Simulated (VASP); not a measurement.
# PbS2 (Fm-3m) in VASP: further runs

Runs on PbS2. Level: PBE. Tasks: single point.

All numbers are computed with VASP 6.6.1; they aren't measurements. Logs are shortened: lines on timing, memory, paths and dates and some standing lists are left out, and cuts for length are marked.

### 1 The cell of the first run

Symmetry: Fm-3m, No. 225, cubic system. The conventional cell has a = 6.250 Å, b = 6.250 Å, c = 6.250 Å, α = 90.00°, β = 90.00°, γ = 90.00°. Pb (site symmetry m-3m) has 8 S at 2.71 Å within 3.6 Å. Within 3.6 Å of S (site symmetry -43m) lie 4 Pb at 2.71 Å and 6 S at 3.13 Å.

### 2 Single point, PBE

INCAR reads:

```
PREC     = Accurate       # precision mode
ENCUT    = 500            # plane-wave cutoff, eV
EDIFF    = 1E-6           # SCF threshold, eV
ISMEAR   = 0              # smearing method
SIGMA    = 0.05           # smearing width, eV
LREAL    = F              # projectors in reciprocal space
LASPH    = T              # aspherical terms in the spheres
NELM     = 120            # most SCF steps
ALGO     = Normal         # electronic algorithm
ISIF     = 2              # what is computed and relaxed
LWAVE    = F              # write WAVECAR
LCHARG   = T              # write CHGCAR
GGA      = PE             # functional
LELF     = T              # ELF
LVHAR    = T            
NBANDS   = 20             # bands
GGA_COMPAT= F
```

KPOINTS reads:

```
Automatic mesh
0
Gamma
  10 10 10
```

POSCAR reads:

```
PbS2
1.0
    0.0000000000      3.1250526696      3.1250526696
    3.1250526696      0.0000000000      3.1250526696
    3.1250526696      3.1250526696      0.0000000000
Pb S
1 2
Direct
    0.0000000000      0.0000000000      0.0000000000
    0.2500000000      0.2500000000      0.2500000000
    0.7500000000      0.7500000000      0.7500000000
```

Potentials or basis: VASP PAW PBE potentials, release 64 (Pb_d, S).

The run is started by

```bash
$ cat potpaw_PBE.64/Pb_d/POTCAR potpaw_PBE.64/S/POTCAR > POTCAR
$ mpirun -np 1 vasp_std > vasp.out
```

OUTCAR:

```text
PREC = Accurate
   ENCUT = 500
   EDIFF = 1E-6
   ISMEAR = 0
   LREAL = F
   LASPH = T
   NELM = 120
   ISIF = 2
   GGA = PE

 ion  position               nearest neighbor table
   1  0.000  0.000  0.000-   3 2.71   3 2.71   3 2.71   2 2.71   2 2.71   2 2.71   3 2.71   2 2.71

   2  0.250  0.250  0.250-   1 2.71   1 2.71   1 2.71   1 2.71
   3  0.750  0.750  0.750-   1 2.71   1 2.71   1 2.71   1 2.71

  LATTYP: Found a face centered cubic cell.
 ALAT       =     6.2501053392

  Lattice vectors:

 A1 = (   0.0000000000,   3.1250526696,   3.1250526696)
 A2 = (   3.1250526696,   0.0000000000,   3.1250526696)
 A3 = (   3.1250526696,   3.1250526696,   0.0000000000)

Analysis of symmetry for initial positions (statically):
=====================================================================
 Subroutine PRICEL returns:
 Original cell was already a primitive cell.

 Routine SETGRP: Setting up the symmetry group for a
 face centered cubic supercell.

 Subroutine GETGRP returns: Found 48 space group operations
 (whereof 48 operations were pure point group operations)
 out of a pool of 48 trial point group operations.

The static configuration has the point symmetry O_h .

Analysis of symmetry for dynamics (positions and initial velocities):
=====================================================================
 Subroutine PRICEL returns:
 Original cell was already a primitive cell.

 Routine SETGRP: Setting up the symmetry group for a
 face centered cubic supercell.

 Subroutine GETGRP returns: Found 48 space group operations
 (whereof 48 operations were pure point group operations)
 out of a pool of 48 trial point group operations.

The dynamic configuration has the point symmetry O_h .

 Subroutine INISYM returns: Found 48 space group operations
 (whereof 48 operations are pure point group operations),
 and found     1 'primitive' translations

----------------------------------------------------------------------------------------

                                     Primitive cell

  volume of cell :      61.0382

  direct lattice vectors                    reciprocal lattice vectors
     0.000000000  3.125052670  3.125052670    -0.159997303  0.159997303  0.159997303
     3.125052670  0.000000000  3.125052670     0.159997303 -0.159997303  0.159997303
     3.125052670  3.125052670  0.000000000     0.159997303  0.159997303 -0.159997303

  length of vectors
     4.419491868  4.419491868  4.419491868     0.277123458  0.277123458  0.277123458

  position of ions in fractional coordinates (direct lattice)
     0.000000000  0.000000000  0.000000000
     0.250000000  0.250000000  0.250000000
     0.750000000  0.750000000  0.750000000

  ion indices of the primitive-cell ions
   primitive index   ion index
                 1           1
                 2           2
                 3           3

----------------------------------------------------------------------------------------

 KPOINTS: Automatic mesh

Automatic generation of k-mesh.
 Grid dimensions read from file:
 generate k-points for:   10   10   10

 Generating k-lattice:

  Cartesian coordinates                     Fractional coordinates (reciprocal lattice)
    -0.015999730  0.015999730  0.015999730     0.100000000  0.000000000  0.000000000
     0.015999730 -0.015999730  0.015999730     0.000000000  0.100000000  0.000000000
     0.015999730  0.015999730 -0.015999730     0.000000000  0.000000000  0.100000000

  Length of vectors
     0.027712346  0.027712346  0.027712346

  Shift w.r.t. Gamma in fractional coordinates (k-lattice)
     0.000000000  0.000000000  0.000000000

 Subroutine IBZKPT returns following result:
 ===========================================

 Found     47 irreducible k-points:

 Following reciprocal coordinates:
            Coordinates               Weight
  0.000000  0.000000  0.000000      1.000000
  0.100000  0.000000  0.000000      8.000000
  0.200000  0.000000  0.000000      8.000000
  0.300000  0.000000  0.000000      8.000000
  0.400000  0.000000  0.000000      8.000000
  0.500000  0.000000  0.000000      4.000000
[... 16 lines left out ...]
  0.300000  0.300000  0.000000      6.000000
  0.400000  0.300000  0.000000     24.000000
 [... further k-points ...]
   k-points           NKPTS =     47   k-points in BZ     NKDIM =     47   number of bands    NBANDS=     20
   number of dos      NEDOS =    301   number of ions     NIONS =      3
   total plane-waves  NPLWV =  32768
   dimension x,y,z NGX =    32 NGY =   32 NGZ =   32
   dimension x,y,z NGXF=    64 NGYF=   64 NGZF=   64
   ions per type =               1   2
   NGX,Y,Z   is equivalent  to a cutoff of  12.04, 12.04, 12.04 a.u.
   NGXF,Y,Z  is equivalent  to a cutoff of  24.07, 24.07, 24.07 a.u.
 SYSTEM =  unknown system
   PREC   = accura    normal or accurate (medium, high low for compatibility)
   ISTART =      0    job   : 0-new  1-cont  2-samecut
   ICHARG =      2    charge: 1-file 2-atom 10-const
   ISPIN  =      1    spin polarized calculation?
   LNONCOLLINEAR =      F non collinear calculations
   LSORBIT =      F    spin-orbit coupling
   LASPH  =      T    aspherical Exc in radial PAW
   ENCUT  =  500.0 eV  36.75 Ry    6.06 a.u.   8.06  8.06  8.06*2*pi/ulx,y,z
   NELM   =    120;   NELMIN=  2; NELMDL= -5     # of ELM steps
   EDIFF  = 0.1E-05   stopping-criterion for ELM
   LREAL  =      F    real-space projection
   EDIFFG = 0.1E-04   stopping-criterion for IOM
   NSW    =      0    number of steps for IOM
   IBRION =     -1    ionic relax: 0-MD 1-quasi-New 2-CG
   NFREE  =      0    steps in history (QN), initial steepest desc. (CG)
   ISIF   =      2    stress and relaxation
   ISYM   =      2    0-nonsym 1-usesym 2-fastsym
   POTIM  = 0.5000    time-step for ionic-motion
   TEBEG  =    0.0;   TEEND  =   0.0 temperature during run
   PSTRESS=    0.0 pullay stress
   NELECT =      26.0000    total number of electrons
   NUPDOWN=      -1.0000    fix difference up-down
   EMIN   =  10.00;   EMAX   =-10.00  energy-range for DOS
   EFERMI =   0.00;   METHOD = LEGACY
   ISMEAR =     0;   SIGMA  =   0.05  broadening in eV -4-tet -1-fermi 0-gaus
   EFERMI_NEDOS =   21; number of points for ismear=-14 and -15
   IALGO  =     38    algorithm
   IMIX   =      4    mixing-type and parameters
     AMIX     =   0.40;   BMIX     =  1.00
     AMIX_MAG =   1.60;   BMIX_MAG =  1.00
  volume/ion in A,a.u.               =      20.35       137.30
  Fermi-wavevector in a.u.,A,eV,Ry     =   1.231777  2.327720 20.643760  1.517274
  Thomas-Fermi vector in A             =   2.366573
   LORBIT       =      0    0 simple, 1 ext, 2 COOP (PROOUT), +10 PAW based schemes
   GGA     = PE    functional components
   LHFCALC =     F    Hartree Fock is set to
   AEXX    =    0.0000 exact exchange contribution
   IVDW    =     0    specifies the selected vdW correction
   LEPSILON=     F    determine dielectric tensor
   LRPA    =     F    only Hartree local field effects (RPA)
 non-spin polarized calculation
 Gauss-broadening in eV      SIGMA  =   0.05
  energy-cutoff  :      500.00
  volume of cell :       61.04
 maximum number of plane-waves:      1572
   NGX = 17   NGY = 17   NGZ = 17

 number of electron      25.9999998 magnetization

 Free energy of the ion-electron system (eV)
  ---------------------------------------------------
  ext. energy  EPLUGINS =         0.00000000
  ---------------------------------------------------
  free energy    TOTEN  =       -10.09029365 eV

  energy without entropy =      -10.08510432  energy(sigma->0) =      -10.08769898

 E-fermi :   6.8925     XC(G=0): -10.4170

 val. band max:        6.8863717105   @ k =  -0.3000   0.4000   0.1000
 cond. band min:       6.9071207169   @ k =   0.5000   0.3000   0.1000
 fundamental gap:      0.0207490063
 Fermi energy:         6.8924721854

 k-point     1 :       0.0000    0.0000    0.0000
  band No.  band energies     occupation
      1      -9.7015      2.00000
      2      -9.7015      2.00000
      3      -9.7015      2.00000
      4      -9.5547      2.00000
      5      -9.5547      2.00000
      6      -8.2518      2.00000
[... 12 lines left out ...]
     19      13.4894      0.00000
     20      14.6260      0.00000

 k-point     2 :       0.1000    0.0000    0.0000
  band No.  band energies     occupation
      1      -9.7149      2.00000
      2      -9.6973      2.00000
      3      -9.6973      2.00000
      4      -9.5548      2.00000
      5      -9.5548      2.00000
      6      -8.1585      2.00000
[... 12 lines left out ...]
     19      13.7414      0.00000
     20      15.0321      0.00000

 k-point     3 :       0.2000    0.0000    0.0000
  band No.  band energies     occupation
      1      -9.7541      2.00000
      2      -9.6868      2.00000
      3      -9.6868      2.00000
      4      -9.5541      2.00000
      5      -9.5541      2.00000
      6      -7.8730      2.00000
[... 12 lines left out ...]
     19      14.4344      0.00000
     20      15.9972      0.00000

 k-point     4 :       0.3000    0.0000    0.0000
  band No.  band energies     occupation
      1      -9.8078      2.00000
      2      -9.6755      2.00000
      3      -9.6755      2.00000
      4      -9.5516      2.00000
      5      -9.5516      2.00000
      6      -7.3945      2.00000
[... 12 lines left out ...]
     19      15.4078      0.00000
     20      16.0991      0.00000

 k-point     5 :       0.4000    0.0000    0.0000
  band No.  band energies     occupation
      1      -9.8534      2.00000
      2      -9.6679      2.00000
      3      -9.6679      2.00000
      4      -9.5478      2.00000
      5      -9.5478      2.00000
      6      -6.7460      2.00000
[... 12 lines left out ...]
     19      16.1147      0.00000
     20      16.1147      0.00000
[... 353 lines left out ...]
      6      -6.6736      2.00000
[... 12 lines left out ...]
     19      16.3507      0.00000
     20      17.1502      0.00000

 k-point    22 :      -0.2000    0.2000    0.0000
  band No.  band energies     occupation
      1      -9.7825      2.00000
      2      -9.7096      2.00000
      3      -9.6693      2.00000
      4      -9.5583      2.00000
      5      -9.5501      2.00000
      6      -7.2483      2.00000
[... 12 lines left out ...]
     19      15.5861      0.00000
     20      16.2962      0.00000

 k-point    23 :       0.3000    0.3000    0.0000
  band No.  band energies     occupation
      1      -9.8477      2.00000
      2      -9.6458      2.00000
      3      -9.6458      2.00000
      4      -9.5745      2.00000
      5      -9.5387      2.00000
      6      -7.2174      2.00000
[... 12 lines left out ...]
     19      15.8207      0.00000
     20      17.5438      0.00000

 k-point    24 :       0.4000    0.3000    0.0000
  band No.  band energies     occupation
      1      -9.8702      2.00000
      2      -9.6481      2.00000
      3      -9.6351      2.00000
      4      -9.5772      2.00000
      5      -9.5362      2.00000
      6      -6.8268      2.00000
[... 12 lines left out ...]
     19      15.1227      0.00000
     20      17.0151      0.00000

 [... further k-points ...]

------------------------ aborting loop because EDIFF is reached ----------------------------------------

  FORCE on cell =-STRESS in cart. coord.  units (eV):
  Direction    XX          YY          ZZ          XY          YZ          ZX
  --------------------------------------------------------------------------------------
  -------------------------------------------------------------------------------------
  Total        7.4987865      7.4987865      7.4987865     -0.0000000     -0.0000000      0.0000000
  in kB      196.8337432    196.8337432    196.8337432     -0.0000000     -0.0000000      0.0000000
  external PRESSURE =     196.8337432 kB  Pullay stress =       0.0000000 kB

 VOLUME and BASIS-vectors are now :
 -----------------------------------------------------------------------------
  energy-cutoff  :      500.00
  volume of cell :       61.04
      direct lattice vectors                 reciprocal lattice vectors
     0.000000000  3.125052670  3.125052670    -0.159997303  0.159997303  0.159997303
     3.125052670  0.000000000  3.125052670     0.159997303 -0.159997303  0.159997303
     3.125052670  3.125052670  0.000000000     0.159997303  0.159997303 -0.159997303

 POSITION                                       TOTAL-FORCE (eV/Angst)
 -----------------------------------------------------------------------------------
      0.00000      0.00000      0.00000        -0.000000      0.000000      0.000000
      1.56253      1.56253      1.56253        -0.000000     -0.000000     -0.000000
      4.68758      4.68758      4.68758         0.000000      0.000000      0.000000
 -----------------------------------------------------------------------------------
    total drift:                                0.000000     -0.000000      0.000000

  FREE ENERGIE OF THE ION-ELECTRON SYSTEM (eV)
  ---------------------------------------------------
  free  energy   TOTEN  =       -10.0902936471 eV

  energy  without entropy=      -10.0851043185  energy(sigma->0) =      -10.08769898
```

Wall time 68 s (1 thread of Intel Xeon 8259CL, shared host); peak memory 0.2 GiB.

Results:

```yaml
Free_energy: -10.0903 eV
Pressure: 19.7 GPa
Band_gap_on_the_k_mesh: zero (bands 13 and 14 overlap by 1.84 eV)
```

Caveat: the cell stands under pressure; spin-orbit coupling is left out, which moves the levels of the heavy elements.

[end of part 1 of 3]

The gap in the log of VASP goes by the Fermi energy; the results here count the filled bands.